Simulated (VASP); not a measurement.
Write the native input for VASP 6.6.1 that does the following.

```yaml
Task: relaxation of cell and atoms
Functional: PBE
Potentials_or_basis: VASP PAW PBE potentials, release 64 (Ba_sv, Ti_sv, O)
Cutoff: 600 eV
k_mesh: 8 × 8 × 8
Occupations: gaussian, width 0.02 eV
Spin: no spin polarisation
Hubbard_terms: Ti d U = 4.0 eV
Target_pressure: 1 GPa
Dipole_correction: no
Further_INCAR_settings: ALGO = Normal; EDIFF = 1e-06; IBRION = 2; EDIFFG = -0.008; NSW = 70; ISIF = 3
```

The structure of BaTiO3 lies in POSCAR:

```
BaTiO3
1.0
    3.9985251435      0.0000000000      0.0000000000
    0.0000000000      3.9985251435      0.0000000000
    0.0000000000      0.0000000000      4.1128482688
Ba Ti O
1 1 3
Direct
    0.5000000000      0.5000000000      0.5848172285
    0.0000000000      0.0000000000      0.0992281285
    0.0000000000      0.5000000000      0.0633774041
    0.5000000000      0.0000000000      0.0633774041
    0.0000000000      0.0000000000      0.5491968248
```

One way to write it, as run:

INCAR

```
SYSTEM = BaTiO3
PREC     = Accurate       ! precision mode
ENCUT    = 600            ! plane-wave cutoff, eV
EDIFF    = 1E-6           ! SCF threshold, eV
ISMEAR   = 0              ! smearing method
SIGMA    = 0.02           ! smearing width, eV
LREAL    = .FALSE.        ! projectors in reciprocal space
LASPH    = .TRUE.         ! aspherical terms in the spheres
NELM     = 150            ! most SCF steps
ALGO     = Normal         ! electronic algorithm
ISIF     = 3              ! what is computed and relaxed
LWAVE    = .FALSE.        ! write WAVECAR
LCHARG   = .FALSE.        ! write CHGCAR
LMAXMIX  = 4              ! l up to which the mixer works
LDAU     = .TRUE.         ! DFT+U
LDAUTYPE = 2            
LDAUL    = -1 2 -1        ! shell
LDAUU    = 0 4 0          ! U, eV
LDAUJ    = 0 0 0        
LDAUPRINT= 1            
GGA      = PE             ! functional
IBRION   = 2              ! ionic algorithm
NSW      = 70             ! ionic steps
EDIFFG   = -0.008         ! ionic threshold
PSTRESS  = 10.0
```

KPOINTS

```
regular mesh
0
G
  8 8 8
  0 0 0
```

Potentials or basis: VASP PAW PBE potentials, release 64 (Ba_sv, Ti_sv, O).

Command:

```bash
$ cat potpaw_PBE.64/Ba_sv/POTCAR potpaw_PBE.64/Ti_sv/POTCAR potpaw_PBE.64/O/POTCAR > POTCAR
$ mpirun -np 1 vasp_std > vasp.out
```

Results of the run:

- Relaxed volume: 13.25 Å³/atom
- Relaxed cell: a = 4.047 Å, b = 4.047 Å, c = 4.047 Å, α = 90.00°, β = 90.00°, γ = 90.00°
- Space group after relaxing (to 0.1 Å): Pm-3m (No. 221)
- Energy change on relaxing (the run minimises the enthalpy): -10.6 meV/atom
- Ionic steps: 31
- Pressure after relaxing: 1.0 GPa
- Largest force after relaxing: 0.004 eV/Å
- Band gap on the k mesh: 2.14 eV (least direct gap 2.35 eV)

Caveat: the cell is relaxed towards a set pressure, so the run minimises the enthalpy, not the energy; spin-orbit coupling is left out, which moves the levels of the heavy elements.

Run time: 13 min on 1 thread of Intel(R) Xeon(R) 6975P-C (Granite Rapids) (shared host), peak memory 0.31 GiB.
